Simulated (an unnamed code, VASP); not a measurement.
## Two plane-wave programs on CdCuC4N4

```
Cd Cu C N
1.0
     6.10309    0.00000    0.00000
     0.00000    6.10309    0.00000
     0.00000    0.00000    6.10309
Cd Cu C N
1 1 4 4
Direct
  0.50000 0.50000 0.50000
  0.00000 0.00000 0.00000
  0.18352 0.18352 0.18352
  0.18352 0.81648 0.81648
  0.81648 0.18352 0.81648
  0.81648 0.81648 0.18352
  0.29388 0.29388 0.29388
  0.29388 0.70612 0.70612
  0.70612 0.29388 0.70612
  0.70612 0.70612 0.29388
```

Alike in both runs: functional PBE; k mesh 4 × 4 × 4; occupations gaussian, width 0.1 eV; collinear spin.

The unnamed code relaxed the structure, and its values are those at the end. VASP's run is a single point on that final structure, the one shown.

|  | VASP | unnamed code |
| --- | --- | --- |
| version | VASP 6.6.1 | unnamed code |
| potentials or method | VASP PAW PBE potentials, release 64 (Cd, Cu, C, N) | scalar-relativistic, plane waves, PAW |
| plane-wave cutoff (eV) | 520 | 420 |
| valence electrons in the cell | 59 | 75 |

VASP gave:

```
gap on the k mesh at the Fermi level (eV)                     : none
pressure (GPa)                                                : 0.9
rms of the force components (eV/Å)                            : 0.161
net moment per atom (μB)                                      : 0.10
size of the moment on the site where the two differ most (μB) : 0.52
```

Task: Which values does the unnamed code return?

Result: gap on the k mesh at the Fermi level (eV): none; pressure (GPa): 0.3; rms of the force components (eV/Å): 0.020; net moment per atom (μB): 0.10; size of the moment on the site where the two differ most (μB): 0.48.

Site moments also hang on the region over which each program counts them. A gap of «none» marks a metal or a gap that the smearing closes. One of these differences is far larger than is usual between the two programs; its cause wasn't traced. VASP's potentials hold 59 valence electrons a cell and the unnamed code's 75, so a difference there can come from the potentials and not from the codes.

Noted on VASP's run: the standard files for N, O and F lose accuracy on very short bonds.

Cost of the runs:

|  | unnamed code | VASP |
| --- | --- | --- |
| wall time | 78 s | not given |
| run on | 1 thread | 1 core |
| processor | Intel Xeon Platinum 8375C (Ice Lake) | Intel Xeon 8259CL |
| launch command | `dft run input.yaml --threads 1 --pin off --max-ram 2560MiB --backend cpu --events-out ev --progress --plain --runs-dir out` | `mpirun -np 1 vasp_std > vasp.out` |

Each run was timed once on a host shared with other jobs, which can slow it. The unnamed code's time covers its whole relaxation, of 4 steps. The unnamed code was a development build.
